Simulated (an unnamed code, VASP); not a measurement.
# One calculation of CuO, two programs

File INCAR:

```
PREC = Accurate
ENCUT = 820
EDIFF = 1E-7
ISMEAR = -1
SIGMA = 0.05
LREAL = F
LASPH = T
NELM = 120
ALGO = Normal
ISIF = 3
LWAVE = F
LCHARG = F
IBRION = 2
NSW = 60
EDIFFG = -0.01
GGA_COMPAT = F
NELMIN = 4
```

KPOINTS

```
Automatic mesh
0
Gamma
  9 9 5
```

The input POSCAR:

```
CuO
1.0
    1.9909680000     -2.1535500000      0.0000000000
    1.9909680000      2.1535500000      0.0000000000
    0.0000000000      0.0000000000      5.1559280000
Cu O
2 2
Direct
    0.5000000000      0.0000000000      0.0000000000
    0.0000000000      0.5000000000      0.5000000000
    0.5000000000      0.5000000000      0.2500000000
    0.5000000000      0.5000000000      0.7500000000
```

input.yaml

```yaml
crystal:
  lattice:
    - [1.990968, -2.15355, 0.0]
    - [1.990968, 2.15355, 0.0]
    - [0.0, 0.0, 5.155928]
  atoms:
    - { symbol: Cu, position: [0.5, 0.0, 0.0] }
    - { symbol: Cu, position: [0.0, 0.5, 0.5] }
    - { symbol: O, position: [0.5, 0.5, 0.25] }
    - { symbol: O, position: [0.5, 0.5, 0.75] }
hamiltonian:
  xc: lda
  pseudopotentials: { kind: paw }
kpoints:
  mp_grid: { grid: [9, 9, 5] }
scf:
  occupations: { method: fermi_dirac, width: 0.05 }
output:
  forces: true
  stress: true
  eigenvalues: true
relax:
  f_tol: 0.01
  max_steps: 40
  cell: { stress_tol: 0.05 }
```

Alike in both runs: task relaxation of cell and atoms; functional LDA; k mesh 9 × 9 × 5; occupations fermi-dirac, width 0.05 eV; no spin polarisation.

```csv
,VASP,unnamed code
version,VASP 6.6.1,unnamed code
potentials or method,"VASP PAW LDA potentials, release 64 (Cu_sv_GW, O)",unnamed-code PAW
plane-wave cutoff (eV),820,420
valence electrons in the cell,50,50
```

|  | VASP | unnamed code | unnamed code less VASP |
| --- | --- | --- | --- |
| gap on the k mesh at the Fermi level, each at its own relaxed structure (eV) | none | none | - |
| relaxed volume (Å³/atom) | 10.28 | 10.27 | -0.017 |
| relaxed length of the cell vector where the two differ most in proportion (Å) | 5.048 | 5.041 | -0.0073 |

LDA's correlation is that of Perdew and Zunger in VASP and of Perdew and Wang (1992) in the unnamed code. A gap of «none» marks a metal or a gap that the smearing closes.

Noted on the unnamed code's run: the plane-wave basis is chosen anew once the cell has moved, so the energies of steps on either side of that aren't comparable.

Run times:

- unnamed code: 29 s of wall time on 2 threads of an Arm Neoverse V1, started by `dft run input.yaml --threads 2 --pin off --max-ram 5632MiB --backend cpu --events-out ev --progress --plain --runs-dir out`.

Each run was timed once on a shared host, so it is rough. The unnamed code's time covers its whole relaxation, of 11 steps. The unnamed code was a development build.
